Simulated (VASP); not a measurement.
# Si2W (P6_222) in VASP: single point with PBEsol

Aim: the single point of Si2W with PBEsol.

Everything below comes from runs of VASP 6.6.1. Logs are shortened: lines on timing, memory, paths and dates and some standing lists are left out, and cuts for length are marked.

### Step 1. The cell of the first run

It takes space group P6_222 (No. 180, hexagonal). Conventional cell: a = 4.617 Å, b = 4.617 Å, c = 6.653 Å, α = 90.00°, β = 90.00°, γ = 120.00°. Within 3.4 Å of Si (site symmetry 2) lie 9 Si at 2.57 to 3.23 Å and 5 W at 2.59 to 2.69 Å. Within 3.4 Å of W (site symmetry 222) lie 10 Si at 2.59 to 2.69 Å and 4 W at 3.20 Å.

### Step 2. Single point, PBEsol

Contents of INCAR:

```
SYSTEM = Si2W
PREC     = Accurate       ! precision mode
ENCUT    = 500            ! plane-wave cutoff, eV
EDIFF    = 1E-6           ! SCF threshold, eV
ISMEAR   = 0              ! smearing method
SIGMA    = 0.1            ! smearing width, eV
LREAL    = .FALSE.        ! projectors in reciprocal space
LASPH    = .TRUE.         ! aspherical terms in the spheres
NELM     = 120            ! most SCF steps
ALGO     = Normal         ! electronic algorithm
ISIF     = 2              ! what is computed and relaxed
LWAVE    = .FALSE.        ! write WAVECAR
LCHARG   = .TRUE.         ! write CHGCAR
GGA      = PS             ! functional
LELF     = .TRUE.         ! ELF
LVHAR    = .TRUE.       
NBANDS   = 43             ! bands
GGA_COMPAT= .FALSE.
```

Contents of KPOINTS:

```
Automatic mesh
0
G
  6 6 4
  0 0 0
```

Contents of POSCAR:

```
Si2W
1.0
    4.6168523800      0.0000000000      0.0000000000
   -2.3084261900      3.9983114500      0.0000000000
    0.0000000000      0.0000000000      6.6532220000
Si W
6 3
Direct
    0.8363740000      0.6727480000      0.5000000000
    0.1636260000      0.8363740000      0.8333333300
    0.6727480000      0.8363740000      0.1666666700
    0.1636260000      0.3272520000      0.5000000000
    0.8363740000      0.1636260000      0.8333333300
    0.3272520000      0.1636260000      0.1666666700
    0.0000000000      0.5000000000      0.1666666700
    0.5000000000      0.5000000000      0.8333333300
    0.5000000000      0.0000000000      0.5000000000
```

Potentials or basis: VASP PAW PBE potentials, release 64 (Si, W_sv).

The run is started by

```console
$ cat potpaw_PBE.64/Si/POTCAR potpaw_PBE.64/W_sv/POTCAR > POTCAR
$ mpirun -np 1 vasp_std > vasp.out
```

OUTCAR:

```text
SYSTEM = Si2W
   PREC = Accurate
   ENCUT = 500
   EDIFF = 1E-6
   ISMEAR = 0
   LREAL = .FALSE.
   LASPH = .TRUE.
   NELM = 120
   ISIF = 2
   GGA = PS

 ion  position               nearest neighbor table
   1  0.836  0.673  0.500-   2 2.57   3 2.57   7 2.59   8 2.59   4 2.62   9 2.65   9 2.65   9 2.69
                             4 2.69   4 2.69
   2  0.164  0.836  0.833-   1 2.57   6 2.57   9 2.59   7 2.59   5 2.62   8 2.65   8 2.65   8 2.69
                             5 2.69   5 2.69
   3  0.673  0.836  0.167-   1 2.57   5 2.57   9 2.59   8 2.59   6 2.62   7 2.65   7 2.65   7 2.69
                             6 2.69   6 2.69
   4  0.164  0.327  0.500-   5 2.57   6 2.57   7 2.59   8 2.59   1 2.62   9 2.65   9 2.65   9 2.69
                             1 2.69   1 2.69
   5  0.836  0.164  0.833-   4 2.57   3 2.57   9 2.59   7 2.59   2 2.62   8 2.65   8 2.65   8 2.69
                             2 2.69   2 2.69
   6  0.327  0.164  0.167-   4 2.57   2 2.57   9 2.59   8 2.59   3 2.62   7 2.65   7 2.65   7 2.69
                             3 2.69   3 2.69
   7  0.000  0.500  0.167-   1 2.59   4 2.59   2 2.59   5 2.59   3 2.65   6 2.65   6 2.65   3 2.65
                             3 2.69   6 2.69   9 3.20   9 3.20   8 3.20   8 3.20
   8  0.500  0.500  0.833-   1 2.59   4 2.59   3 2.59   6 2.59   2 2.65   5 2.65   2 2.65   5 2.65
                             5 2.69   2 2.69   9 3.20   9 3.20   7 3.20   7 3.20
   9  0.500  0.000  0.500-   2 2.59   3 2.59   5 2.59   6 2.59   4 2.65   4 2.65   1 2.65   1 2.65
                             4 2.69   1 2.69   7 3.20   8 3.20   8 3.20   7 3.20

  LATTYP: Found a hexagonal cell.
 ALAT       =     4.6168523800
 C/A-ratio  =     1.4410731495

  Lattice vectors:

 A1 = (   4.6168523800,   0.0000000000,   0.0000000000)
 A2 = (  -2.3084261900,   3.9983114500,   0.0000000000)
 A3 = (   0.0000000000,   0.0000000000,   6.6532220000)

Analysis of symmetry for initial positions (statically):
=====================================================================
 Subroutine PRICEL returns:
 Original cell was already a primitive cell.

 Routine SETGRP: Setting up the symmetry group for a
 hexagonal supercell.

 Subroutine GETGRP returns: Found 12 space group operations
 (whereof  4 operations were pure point group operations)
 out of a pool of 24 trial point group operations.

The static configuration has the point symmetry D_2 .
 The point group associated with its full space group is D_6 .

Analysis of symmetry for dynamics (positions and initial velocities):
=====================================================================
 Subroutine PRICEL returns:
 Original cell was already a primitive cell.

 Routine SETGRP: Setting up the symmetry group for a
 hexagonal supercell.

 Subroutine GETGRP returns: Found 12 space group operations
 (whereof  4 operations were pure point group operations)
 out of a pool of 24 trial point group operations.

The dynamic configuration has the point symmetry D_2 .
 The point group associated with its full space group is D_6 .

 Subroutine INISYM returns: Found 12 space group operations
 (whereof  4 operations are pure point group operations),
 and found     1 'primitive' translations

----------------------------------------------------------------------------------------

                                     Primitive cell

  volume of cell :     122.8159

  direct lattice vectors                    reciprocal lattice vectors
     4.616852380  0.000000000  0.000000000     0.216597785  0.125052789  0.000000000
    -2.308426190  3.998311450  0.000000000     0.000000000  0.250105579  0.000000000
     0.000000000  0.000000000  6.653222000     0.000000000  0.000000000  0.150303116

  length of vectors
     4.616852380  4.616852383  6.653222000     0.250105579  0.250105579  0.150303116

  position of ions in fractional coordinates (direct lattice)
     0.836374000  0.672748000  0.500000000
     0.163626000  0.836374000  0.833333330
     0.672748000  0.836374000  0.166666670
     0.163626000  0.327252000  0.500000000
     0.836374000  0.163626000  0.833333330
     0.327252000  0.163626000  0.166666670
     0.000000000  0.500000000  0.166666670
     0.500000000  0.500000000  0.833333330
     0.500000000  0.000000000  0.500000000

  ion indices of the primitive-cell ions
   primitive index   ion index
                 1           1
                 2           2
                 3           3
                 4           4
                 5           5
                 6           6
                 7           7
                 8           8
                 9           9

----------------------------------------------------------------------------------------

 KPOINTS: Automatic mesh

Automatic generation of k-mesh.
 Grid dimensions read from file:
 generate k-points for:    6    6    4

 Generating k-lattice:

  Cartesian coordinates                     Fractional coordinates (reciprocal lattice)
     0.036099631  0.020842132  0.000000000     0.166666667  0.000000000  0.000000000
     0.000000000  0.041684263  0.000000000     0.000000000  0.166666667  0.000000000
     0.000000000  0.000000000  0.037575779     0.000000000  0.000000000  0.250000000

  Length of vectors
     0.041684263  0.041684263  0.037575779

  Shift w.r.t. Gamma in fractional coordinates (k-lattice)
     0.000000000  0.000000000  0.000000000

 Subroutine IBZKPT returns following result:
 ===========================================

 Found     21 irreducible k-points:

 Following reciprocal coordinates:
            Coordinates               Weight
  0.000000  0.000000  0.000000      1.000000
  0.166667  0.000000  0.000000      6.000000
  0.333333  0.000000  0.000000      6.000000
  0.500000  0.000000  0.000000      3.000000
  0.166667  0.166667  0.000000      6.000000
  0.333333  0.166667  0.000000     12.000000
[... 13 lines left out ...]
  0.333333  0.166667  0.500000     12.000000
  0.333333  0.333333  0.500000      2.000000
   k-points           NKPTS =     21   k-points in BZ     NKDIM =     21   number of bands    NBANDS=     43
   number of dos      NEDOS =    301   number of ions     NIONS =      9
   total plane-waves  NPLWV =  64800
   dimension x,y,z NGX =    36 NGY =   36 NGZ =   50
   dimension x,y,z NGXF=    72 NGYF=   72 NGZF=  100
   ions per type =               6   3
   NGX,Y,Z   is equivalent  to a cutoff of  12.96, 12.96, 12.49 a.u.
   NGXF,Y,Z  is equivalent  to a cutoff of  25.93, 25.93, 24.99 a.u.
 SYSTEM =  Si2W
   PREC   = accura    normal or accurate (medium, high low for compatibility)
   ISTART =      0    job   : 0-new  1-cont  2-samecut
   ICHARG =      2    charge: 1-file 2-atom 10-const
   ISPIN  =      1    spin polarized calculation?
   LNONCOLLINEAR =      F non collinear calculations
   LSORBIT =      F    spin-orbit coupling
   LASPH  =      T    aspherical Exc in radial PAW
   ENCUT  =  500.0 eV  36.75 Ry    6.06 a.u.   8.42  8.42 12.13*2*pi/ulx,y,z
   NELM   =    120;   NELMIN=  2; NELMDL= -5     # of ELM steps
   EDIFF  = 0.1E-05   stopping-criterion for ELM
   LREAL  =      F    real-space projection
   EDIFFG = 0.1E-04   stopping-criterion for IOM
   NSW    =      0    number of steps for IOM
   IBRION =     -1    ionic relax: 0-MD 1-quasi-New 2-CG
   NFREE  =      0    steps in history (QN), initial steepest desc. (CG)
   ISIF   =      2    stress and relaxation
   ISYM   =      2    0-nonsym 1-usesym 2-fastsym
   POTIM  = 0.5000    time-step for ionic-motion
   TEBEG  =    0.0;   TEEND  =   0.0 temperature during run
   PSTRESS=    0.0 pullay stress
   NELECT =      66.0000    total number of electrons
   NUPDOWN=      -1.0000    fix difference up-down
   EMIN   =  10.00;   EMAX   =-10.00  energy-range for DOS
   EFERMI =   0.00;   METHOD = LEGACY
   ISMEAR =     0;   SIGMA  =   0.10  broadening in eV -4-tet -1-fermi 0-gaus
   EFERMI_NEDOS =   21; number of points for ismear=-14 and -15
   IALGO  =     38    algorithm
   IMIX   =      4    mixing-type and parameters
     AMIX     =   0.40;   BMIX     =  1.00
     AMIX_MAG =   1.60;   BMIX_MAG =  1.00
  volume/ion in A,a.u.               =      13.65        92.09
  Fermi-wavevector in a.u.,A,eV,Ry     =   1.330979  2.515186 24.102797  1.771506
  Thomas-Fermi vector in A             =   2.460025
   LORBIT       =      0    0 simple, 1 ext, 2 COOP (PROOUT), +10 PAW based schemes
   GGA     = PS    functional components
   LHFCALC =     F    Hartree Fock is set to
   AEXX    =    0.0000 exact exchange contribution
   IVDW    =     0    specifies the selected vdW correction
   LEPSILON=     F    determine dielectric tensor
   LRPA    =     F    only Hartree local field effects (RPA)
 non-spin polarized calculation
 Gauss-broadening in eV      SIGMA  =   0.10
  energy-cutoff  :      500.00
  volume of cell :      122.82
 maximum number of plane-waves:      3168
 NGX is ok and might be reduce to    36

 number of electron      66.0000007 magnetization

 Free energy of the ion-electron system (eV)
  ---------------------------------------------------
  ext. energy  EPLUGINS =         0.00000000
  ---------------------------------------------------
  free energy    TOTEN  =       -79.26375118 eV

  energy without entropy =      -79.26138836  energy(sigma->0) =      -79.26256977

 E-fermi :  12.2779     XC(G=0): -12.5463

 val. band max:       12.2736606460   @ k =   0.5000   0.0000   0.5000
 cond. band min:      12.2823763273   @ k =   0.5000   0.0000   0.0000
 fundamental gap:      0.0087156813
 Fermi energy:        12.2778862232

 k-point     1 :       0.0000    0.0000    0.0000
  band No.  band energies     occupation
      1     -62.0381      2.00000
      2     -62.0262      2.00000
      3     -62.0262      2.00000
      4     -26.4030      2.00000
      5     -26.3987      2.00000
      6     -26.3987      2.00000
[... 35 lines left out ...]
     42      15.1233      0.00000
     43      15.5830      0.00000

 k-point     2 :       0.1667    0.0000    0.0000
  band No.  band energies     occupation
      1     -62.0373      2.00000
      2     -62.0269      2.00000
      3     -62.0262      2.00000
      4     -26.4235      2.00000
      5     -26.4062      2.00000
      6     -26.3859      2.00000
[... 35 lines left out ...]
     42      15.2165      0.00000
     43      16.0224      0.00000

 k-point     3 :       0.3333    0.0000    0.0000
  band No.  band energies     occupation
      1     -62.0355      2.00000
      2     -62.0287      2.00000
      3     -62.0262      2.00000
      4     -26.4397      2.00000
      5     -26.4174      2.00000
      6     -26.3852      2.00000
[... 35 lines left out ...]
     42      15.5736      0.00000
     43      15.6016      0.00000

 k-point     4 :       0.5000    0.0000    0.0000
  band No.  band energies     occupation
      1     -62.0340      2.00000
      2     -62.0301      2.00000
      3     -62.0262      2.00000
      4     -26.4454      2.00000
      5     -26.4221      2.00000
      6     -26.3858      2.00000
[... 725 lines left out ...]
     42      15.0674      0.00000
     43      15.7346      0.00000

 k-point    20 :       0.3333    0.1667    0.5000
  band No.  band energies     occupation
      1     -62.0340      2.00000
      2     -62.0301      2.00000
      3     -62.0262      2.00000
      4     -26.4389      2.00000
      5     -26.4192      2.00000
      6     -26.4096      2.00000
[... 35 lines left out ...]
     42      15.1100      0.00000
     43      15.3561      0.00000

 k-point    21 :       0.3333    0.3333    0.5000
  band No.  band energies     occupation
      1     -62.0340      2.00000
      2     -62.0282      2.00000
      3     -62.0282      2.00000
      4     -26.4348      2.00000
      5     -26.4217      2.00000
      6     -26.4217      2.00000
[... 35 lines left out ...]
     42      15.4380      0.00000
     43      15.5945      0.00000

------------------------ aborting loop because EDIFF is reached ----------------------------------------

  FORCE on cell =-STRESS in cart. coord.  units (eV):
  Direction    XX          YY          ZZ          XY          YZ          ZX
  --------------------------------------------------------------------------------------
  -------------------------------------------------------------------------------------
  Total       -4.0761670     -4.0761670     -4.1038602      0.0000000     -0.0000000      0.0000000
  in kB      -53.1750521    -53.1750522    -53.5363197      0.0000000     -0.0000000      0.0000000
  external PRESSURE =     -53.2954747 kB  Pullay stress =       0.0000000 kB

 VOLUME and BASIS-vectors are now :
 -----------------------------------------------------------------------------
  energy-cutoff  :      500.00
  volume of cell :      122.82
      direct lattice vectors                 reciprocal lattice vectors
     4.616852380  0.000000000  0.000000000     0.216597785  0.125052789  0.000000000
    -2.308426190  3.998311450  0.000000000     0.000000000  0.250105579  0.000000000
     0.000000000  0.000000000  6.653222000     0.000000000  0.000000000  0.150303116

 POSITION                                       TOTAL-FORCE (eV/Angst)
 -----------------------------------------------------------------------------------
      2.30843      2.68986      3.32661        -0.000000     -0.034432     -0.000000
     -1.17527      3.34408      5.54435         0.029819     -0.017216     -0.000000
      1.17527      3.34408      1.10887        -0.029819     -0.017216     -0.000000
      0.00000      1.30846      3.32661         0.000000      0.034432     -0.000000
      3.48370      0.65423      5.54435        -0.029819      0.017216     -0.000000
      1.13316      0.65423      1.10887         0.029819      0.017216     -0.000000
     -1.15421      1.99916      1.10887         0.000000     -0.000000     -0.000000
      1.15421      1.99916      5.54435        -0.000000     -0.000000      0.000000
      2.30843      0.00000      3.32661        -0.000000     -0.000000      0.000000
 -----------------------------------------------------------------------------------
    total drift:                               -0.000000     -0.000000      0.000036

  FREE ENERGIE OF THE ION-ELECTRON SYSTEM (eV)
  ---------------------------------------------------
  free  energy   TOTEN  =       -79.2637511834 eV

  energy  without entropy=      -79.2613883591  energy(sigma->0) =      -79.26256977
```

Wall time 2.3 min (1 thread of Intel Xeon 8481C, shared host); peak memory 0.28 GiB.

Results:

```
Free energy            : -79.2638 eV
Pressure               : -5.3 GPa
Largest force          : 0.034 eV/Å
Band gap on the k mesh : 0.01 eV (least direct gap 0.63 eV)
```

Forces on the atoms (eV/Å):
```
Si   0.000 -0.034  0.000
Si   0.030 -0.017  0.000
Si  -0.030 -0.017  0.000
Si   0.000  0.034  0.000
Si  -0.030  0.017  0.000
Si   0.030  0.017  0.000
W    0.000  0.000  0.000
W    0.000  0.000  0.000
W    0.000  0.000  0.000
```

Levels at points of the mesh, in eV from the valence-band top:
```
           k point  band 31  band 32  band 33  band 34  band 35  band 36
(0.00, 0.00, 0.00)    -3.03    -2.59    -0.95     2.17     2.17     2.25
(0.50, 0.00, 0.00)    -1.66    -1.19    -0.66     0.01     0.77     0.88
(0.00, 0.00, 0.50)    -2.61    -0.74    -0.74     1.72     1.99     1.99
(0.50, 0.00, 0.50)    -2.10    -1.28     0.00     0.63     1.02     1.23
```

Caveat: the cell stands under tension; the PAW data sets were made with another functional, which shifts forces and pressure a little; spin-orbit coupling is left out, which moves the levels of the heavy elements.
